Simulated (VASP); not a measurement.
## Hf7MgO15 (a cell with a defect): single point with LDA

Hf7MgO15 (a cell with a defect):

```
CELL_PARAMETERS angstrom
-3.60477 3.60477 5.26471
3.60477 -3.60477 5.26471
3.60477 3.60477 -5.26471
ATOMIC_POSITIONS crystal
Hf 0.04148 0.01801 0.52974
Hf 0.98906 0.49813 0.97925
Hf 0.52232 0.00568 0.99016
Hf 0.98604 0.03122 0.99097
Hf 0.99433 0.55156 0.51959
Hf 0.49770 0.03981 0.51010
Hf 0.49326 0.53299 0.96700
Mg 0.53821 0.50459 0.53598
O 0.14416 0.41247 0.78956
O 0.19132 0.80418 0.31699
O 0.61673 0.89920 0.72992
O 0.39297 0.17495 0.77728
O 0.64789 0.35103 0.29211
O 0.87746 0.04496 0.22226
O 0.90910 0.68083 0.79747
O 0.01285 0.37938 0.19309
O 0.16804 0.91506 0.79110
O 0.65522 0.40848 0.78553
O 0.51141 0.86760 0.18946
O 0.30944 0.16928 0.30872
O 0.36695 0.61694 0.70825
O 0.87255 0.12223 0.70998
O 0.82765 0.68966 0.31087
```

| Property | Result |
| --- | --- |
| Program | VASP 6.6.1 |
| Task | single point |
| Functional | LDA |
| Potentials or basis | VASP PAW LDA potentials, release 64 (Hf_pv, Mg, O) |
| Cutoff | 520 eV |
| k mesh | 1 × 1 × 1, shifted |
| Occupations | fermi-dirac, width 0.01 eV |
| Spin | no spin polarisation |
| Dipole correction | no |
| Further INCAR settings | ALGO = Normal; EDIFF = 1e-06; NBANDS = 98 |

```yaml
Pressure: -15.4 GPa
Largest_force: 0.429 eV/Å
```

Forces in eV/Å, atoms in the order of the input:
```
Hf  -0.029  0.135 -0.125
Hf  -0.024 -0.201 -0.164
Hf  -0.076 -0.024  0.009
Hf   0.092 -0.014 -0.054
Hf   0.181 -0.194  0.153
Hf   0.163 -0.128 -0.054
Hf  -0.185 -0.243  0.281
Mg  -0.003  0.184 -0.136
O    0.092  0.071 -0.020
O    0.000 -0.126  0.072
O    0.390  0.045  0.173
O   -0.098 -0.160  0.008
O   -0.283  0.191  0.110
O   -0.061 -0.018 -0.024
O   -0.031  0.072  0.189
O   -0.039 -0.116 -0.009
O   -0.138 -0.076  0.063
O    0.034  0.188 -0.097
O   -0.074 -0.004  0.024
O   -0.189  0.019 -0.280
O    0.226  0.200 -0.211
O    0.050  0.099  0.035
O    0.002  0.101  0.056
```

Stress tensor (GPa, compression positive):
```
-13.58  -4.32  -0.49
 -4.32 -11.32   0.70
 -0.49   0.70 -21.35
```

Levels at points of the mesh, in eV from the Fermi level:
```
           k point  band 78  band 79  band 80  band 81  band 82  band 83  band 84  band 85
(0.25, 0.25, 0.25)    -0.83    -0.74    -0.61    -0.32     3.29     3.80     3.91     4.10
```

Wall time 59 s on 1 thread of Intel Xeon 8481C, on a shared host, peak memory 0.33 GiB.

Caveat: the k points lie up to 1.06 Å⁻¹ apart, too coarse for converged energies, forces and pressures; spin-orbit coupling is left out, which moves the levels of the heavy elements.
